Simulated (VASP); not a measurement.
# AlB2As3 (I4/mmm) in VASP: further runs, part 2 of 2

VASP 6.6.1.

## Step 3: Single point, PBE

Contents of INCAR:

```
SYSTEM = AlB2As3
  PREC = Accurate
  ENCUT = 520
  EDIFF = 1E-6
  ISMEAR = 0
  SIGMA = 0.1
  LREAL = .False.
  LASPH = .True.
  NELM = 100
  ALGO = Normal
  ISIF = 2
  LWAVE = .False.
  LCHARG = .True.
  GGA = PE
  LELF = .True.
  LVHAR = .True.
  NBANDS = 21
```

Contents of KPOINTS:

```
regular mesh
0
Gamma
  12 12 12
  0 0 0
```

Contents of POSCAR:

```
AlB2As3
1.0
   -2.2646841487      2.2646841487      4.4045696953
    2.2646841487     -2.2646841487      4.4045696953
    2.2646841487      2.2646841487     -4.4045696953
Al B As
1 2 3
Direct
    0.0000000000      0.0000000000      0.0000000000
    0.5000000000      0.0000000000      0.5000000000
    0.0000000000      0.5000000000      0.5000000000
    0.7500000000      0.2500000000      0.5000000000
    0.2500000000      0.7500000000      0.5000000000
    0.5000000000      0.5000000000      0.0000000000
```

Potentials or basis: VASP PAW PBE potentials, release 64 (Al, B, As).

Started as:

```
$ cat potpaw_PBE.64/Al/POTCAR potpaw_PBE.64/B/POTCAR potpaw_PBE.64/As/POTCAR > POTCAR
$ mpirun -np 1 vasp_std > vasp.out
```

It took 3.6 min on 1 thread of AMD EPYC 9R45 (Zen 5), shared host; peak memory 0.43 GiB.

It converged, with:

```yaml
Free_energy: -27.0057 eV
Pressure: 0.2 GPa
Band_gap_on_the_k_mesh: zero (bands 12 and 13 overlap by 1.95 eV)
```

Stress tensor (GPa, compression positive):
```
0.13 0.00 0.00
0.00 0.13 0.00
0.00 0.00 0.28
```

Levels at points of the mesh, in eV from the Fermi level:
```
           k point  band 10  band 11  band 12  band 13  band 14  band 15
(0.00, 0.00, 0.00)    -3.29    -1.64    -1.64    -0.70     1.64     3.70
(0.50, 0.00, 0.00)    -1.75    -1.48    -0.63    -0.58    -0.08     1.90
(0.50, 0.50, 0.00)    -0.62     0.14     1.20     1.81     2.67     3.06
(0.50, 0.50, 0.50)    -1.37    -0.16    -0.04    -0.04     0.84     1.46
```

## Step 4: Relaxation of cell and atoms, PBE

This run uses another cell than the first one, of 15.09 Å³/atom.

Contents of INCAR:

```
PREC     = Accurate       # precision mode
ENCUT    = 600            # plane-wave cutoff, eV
EDIFF    = 1E-7           # SCF threshold, eV
ISMEAR   = 0              # smearing method
SIGMA    = 0.1            # smearing width, eV
LREAL    = False          # projectors in reciprocal space
LASPH    = True           # aspherical terms in the spheres
NELM     = 100            # most SCF steps
ALGO     = Normal         # electronic algorithm
ISIF     = 3              # what is computed and relaxed
LWAVE    = False          # write WAVECAR
LCHARG   = False          # write CHGCAR
GGA      = PE             # functional
IBRION   = 2              # ionic algorithm
NSW      = 100            # ionic steps
EDIFFG   = -0.01          # ionic threshold
```

Contents of KPOINTS:

```
regular mesh
0
Gamma
  12 12 12
```

Changes to POSCAR since step 3:

```diff
@@ -2,5 +2,5 @@
 1.0
-   -2.2646841487      2.2646841487      4.4045696953
-    2.2646841487     -2.2646841487      4.4045696953
-    2.2646841487      2.2646841487     -4.4045696953
+   -2.2734454770      2.2734454770      4.3788034061
+    2.2734454770     -2.2734454770      4.3788034061
+    2.2734454770      2.2734454770     -4.3788034061
 Al B As
```

Potentials or basis: VASP PAW PBE potentials, release 64 (Al, B, As).

Started as:

```
$ cat potpaw_PBE.64/Al/POTCAR potpaw_PBE.64/B/POTCAR potpaw_PBE.64/As/POTCAR > POTCAR
$ mpirun -np 1 vasp_std > vasp.out
```

OUTCAR:

```text
PREC = Accurate
   ENCUT = 600
   EDIFF = 1E-7
   ISMEAR = 0
   LREAL = False
   LASPH = True
   NELM = 100
   ISIF = 3
   GGA = PE
   IBRION = 2
   NSW = 100
   EDIFFG = -0.01

 ion  position               nearest neighbor table
   1  0.000  0.000  0.000-   2 2.27   3 2.27   3 2.27   2 2.27
   2  0.500  0.000  0.500-   4 2.19   5 2.19   1 2.27   6 2.27   6 2.27   1 2.27
   3  0.000  0.500  0.500-   4 2.19   5 2.19   1 2.27   6 2.27   1 2.27   6 2.27
   4  0.750  0.250  0.500-   2 2.19   3 2.19
   5  0.250  0.750  0.500-   2 2.19   3 2.19
   6  0.500  0.500  0.000-   2 2.27   3 2.27   2 2.27   3 2.27

  LATTYP: Found a body centered tetragonal cell.
 ALAT       =     4.5468909540
 C/A-ratio  =     1.9260648432

  Lattice vectors:

 A1 = (  -2.2734454770,   2.2734454770,   4.3788034061)
 A2 = (   2.2734454770,  -2.2734454770,   4.3788034061)
 A3 = (   2.2734454770,   2.2734454770,  -4.3788034061)

Analysis of symmetry for initial positions (statically):
=====================================================================
 Subroutine PRICEL returns:
 Original cell was already a primitive cell.

 Routine SETGRP: Setting up the symmetry group for a
 body centered tetragonal supercell.

 Subroutine GETGRP returns: Found 16 space group operations
[... 183 lines left out ...]
  Total       -0.2272446     -0.2272446      0.4209775      0.0000000      0.0000000      0.0000000
  in kB       -4.0217924     -4.0217924      7.4504924      0.0000000      0.0000000      0.0000000
  external PRESSURE =      -0.1976975 kB  Pullay stress =       0.0000000 kB
[... 67 lines left out ...]
--------------------------------------- Ionic step        3  -------------------------------------------

 number of electron      23.9999999 magnetization

 Free energy of the ion-electron system (eV)
  ---------------------------------------------------
  ext. energy  EPLUGINS =         0.00000000
  ---------------------------------------------------
  free energy    TOTEN  =       -27.00741011 eV

  energy without entropy =      -26.99326696  energy(sigma->0) =      -27.00033853

 E-fermi :   6.3956     XC(G=0): -10.6764

 val. band max:        6.3910703717   @ k =  -0.0833   0.3333   0.0833
 cond. band min:       6.3979772383   @ k =  -0.2500   0.4167   0.0833
 fundamental gap:      0.0069068666
 Fermi energy:         6.3956188143

 k-point     1 :       0.0000    0.0000    0.0000
  band No.  band energies     occupation
      1      -8.3446      2.00000
      2      -3.5058      2.00000
      3      -3.1007      2.00000
      4      -0.6743      2.00000
      5      -0.2241      2.00000
      6       0.7229      2.00000
[... 433 lines left out ...]
      3      -4.1634      2.00000
      4      -2.1154      2.00000
      5      -0.4467      2.00000
      6       0.8732      2.00000
[... 8 lines left out ...]
     15       8.4243      0.00000
     16       9.1697      0.00000

 [... further k-points ...]

------------------------ aborting loop because EDIFF is reached ----------------------------------------

  FORCE on cell =-STRESS in cart. coord.  units (eV):
  Direction    XX          YY          ZZ          XY          YZ          ZX
  --------------------------------------------------------------------------------------
  -------------------------------------------------------------------------------------
  Total        0.0135900      0.0135900      0.0528025      0.0000000     -0.0000000     -0.0000000
  in kB        0.2406576      0.2406576      0.9350495      0.0000000     -0.0000000     -0.0000000
  external PRESSURE =       0.4721216 kB  Pullay stress =       0.0000000 kB
[... 21 lines left out ...]
  FREE ENERGIE OF THE ION-ELECTRON SYSTEM (eV)
  ---------------------------------------------------
  free  energy   TOTEN  =       -27.0074101056 eV

  energy  without entropy=      -26.9932669626  energy(sigma->0) =      -27.00033853

 reached required accuracy - stopping structural energy minimisation
```

OSZICAR:

```text
N       E                     dE             d eps       ncg     rms          rms(c)
DAV:   1     0.847800821448E+02    0.84780E+02   -0.10811E+04  5216   0.141E+03
[... 23 lines left out ...]
       N       E                     dE             d eps       ncg     rms          rms(c)
DAV:   1    -0.270084569349E+02   -0.17240E-02   -0.74919E-02  6144   0.160E+00    0.192E-01
DAV:   2    -0.270076916973E+02    0.76524E-03   -0.44065E-03  6896   0.420E-01    0.906E-02
DAV:   3    -0.270074395848E+02    0.25211E-03   -0.65110E-04  6856   0.134E-01    0.351E-02
DAV:   4    -0.270074112525E+02    0.28332E-04   -0.80344E-05  6536   0.516E-02    0.980E-03
DAV:   5    -0.270074100829E+02    0.11697E-05   -0.80187E-06  6608   0.166E-02    0.310E-03
DAV:   6    -0.270074101056E+02   -0.22760E-07   -0.97419E-07  6720   0.549E-03
   3 F= -.27007410E+02 E0= -.27000339E+02  d E =-.242226E-02
```

It took 9 min on 1 thread of AMD EPYC 9R45 (Zen 5), shared host; peak memory 0.53 GiB.

What came out:

* Free energy: -27.0074 eV
* Relaxed volume: 15.08 Å³/atom
* Relaxed cell: a = 5.450 Å, b = 5.450 Å, c = 5.450 Å, α = 130.88°, β = 130.88°, γ = 72.00°
* Space group after relaxing (to 0.1 Å): I4/mmm (No. 139)
* Energy gained by relaxing: 0.4 meV/atom
* Ionic steps: 3
* Pressure after relaxing: 0.0 GPa
* Band gap on the k mesh: zero (bands 12 and 13 overlap by 1.96 eV)

The path:
```tsv
step	energy change (eV)	largest force (eV/Å)	pressure (GPa)	volume (Å³)
1	0.0000	0.0000	-0.02	90.53
2	-0.0017	0.0000	0.01	90.50
3	-0.0024	0.0000	0.05	90.48
```

Final structure:
```
CELL_PARAMETERS angstrom
-2.26501 2.26501 4.40890
2.26501 -2.26501 4.40890
2.26501 2.26501 -4.40890
ATOMIC_POSITIONS crystal
Al 0.00000 0.00000 0.00000
B 0.50000 0.00000 0.50000
B 0.00000 0.50000 0.50000
As 0.75000 0.25000 0.50000
As 0.25000 0.75000 0.50000
As 0.50000 0.50000 0.00000
```

## Step 5: Overview

```csv
task,cell,k mesh,cutoff (eV),gap on the mesh (eV),pressure (GPa),relaxed volume (Å³/atom)
relaxation of cell and atoms,"relaxed from a = 5.472 Å, angles 131.4, 131.4, 71.2°, 6 atoms",6 × 6 × 6,600,none,-0.3,15.15
single point,"a = 5.446 Å, angles 130.9, 130.9, 72.0°, 6 atoms",12 × 12 × 12,520,none,0.2,-
relaxation of cell and atoms,"relaxed from a = 5.432 Å, angles 130.5, 130.5, 72.6°, 6 atoms",12 × 12 × 12,600,none,0.0,15.08
```

Alike in all rows: level PBE; potentials or basis VASP PAW PBE potentials, release 64 (Al, B, As); no spin polarisation; smearing gaussian 0.1 eV.

Total energies depend on the potentials used, so only differences within one code and one set of settings carry meaning.
